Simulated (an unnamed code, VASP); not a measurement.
One calculation of Li2O, two programs

Contents of POSCAR:

```
Li2O
1.0
    0.0000000000      2.2853775200      2.2853775200
    2.2853775200      0.0000000000      2.2853775200
    2.2853775200      2.2853775200      0.0000000000
Li O
2 1
Direct
    0.2500000000      0.2500000000      0.2500000000
    0.7500000000      0.7500000000      0.7500000000
    0.0000000000      0.0000000000      0.0000000000
```

The input INCAR.step1:

```
ALGO = Normal ; EDIFF = 1E-5
ENCUT = 650 ; GGA = PE
GGA_COMPAT = False ; ISIF = 2
ISMEAR = -1 ; KPAR = 4
LASPH = True ; LCHARG = False
LREAL = False ; LWAVE = True
NBANDS = 13 ; NELM = 120
PREC = Accurate ; SIGMA = 0.02
```

INCAR.step2

```
AEXX = 0.25 ; ALGO = Normal
EDIFF = 1E-6 ; ENCUT = 650
GGA = PE ; GGA_COMPAT = False
ISIF = 2 ; ISMEAR = -1
ISTART = 1 ; KPAR = 4
LASPH = True ; LCHARG = False
LHFCALC = True ; LREAL = False
LWAVE = False ; NBANDS = 13
NELM = 120 ; PREC = Accurate
PRECFOCK = Normal ; SIGMA = 0.02
```

KPOINTS

```
k-points
0
Gamma
  8 8 8
```

Input for the unnamed code:

```yaml
crystal:
  lattice:
    - [0.0, 2.28537752, 2.28537752]
    - [2.28537752, 0.0, 2.28537752]
    - [2.28537752, 2.28537752, 0.0]
  atoms:
    - { symbol: Li, position: [0.25, 0.25, 0.25] }
    - { symbol: Li, position: [0.75, 0.75, 0.75] }
    - { symbol: O, position: [0.0, 0.0, 0.0] }
  symmetry: { tolerance: 0.0003 }
hamiltonian:
  xc: pbe0
  pseudopotentials: { kind: paw, paw: { folder: soft_1 } }
basis:
  ecutwfc: 420
magnetization:
  spin_polarized: false
scf:
  occupations: { method: fermi_dirac, width: 0.02 }
kpoints:
  mp_grid: { grid: [8, 8, 8], shift: [0, 0, 0] }
output:
  forces: true
  stress: true
  eigenvalues: true
  bader: true
  populations: true
  elf: true
  write_potential: true
  write_density: true
  volumetric_format: npy
  dos:
    e_range: [-12, 8]
    de: 0.05
    projected: { site_lists: { Li: [Li], O: [O] } }
```

Alike in both runs: task single point; functional PBE0; k mesh 8 × 8 × 8; occupations fermi-dirac, width 0.02 eV; no spin polarisation.

|  | VASP | unnamed code |
| --- | --- | --- |
| version | VASP 6.6.1 | unnamed code |
| potentials or method | VASP PAW PBE potentials, release 64 (Li_sv, O) | PAW plane waves |
| plane-wave cutoff (eV) | 650 | 420 |
| valence electrons in the cell | 12 | 12 |

The unnamed code gave:

| Quantity | Value |
| --- | --- |
| gap on the k mesh at the Fermi level (eV) | 7.39 |
| pressure (GPa) | -0.2 |

Problem. Estimate VASP's values.

Solution. gap on the k mesh at the Fermi level (eV): 7.38; pressure (GPa): -0.6.

The unnamed code's warnings: stress exchange threshold loose, stress scf threshold loose.

Time and hardware:

|  | unnamed code | VASP |
| --- | --- | --- |
| wall time | 19 s | not given |
| run on | 2 threads | 4 cores (one MPI rank each) |
| processor | Arm Neoverse V2 | Intel Xeon Platinum 8488C (Sapphire Rapids) |
| launch command | `dft run input.yaml --threads 2 --pin off --max-ram 5632MiB --backend cpu --events-out ev --progress --plain --runs-dir out` | `mpirun -np 4 vasp_std > vasp.out` |

Each time is that of a single run on a shared host, so it is rough. A time includes anything else that the run computed. The unnamed code was a development build.
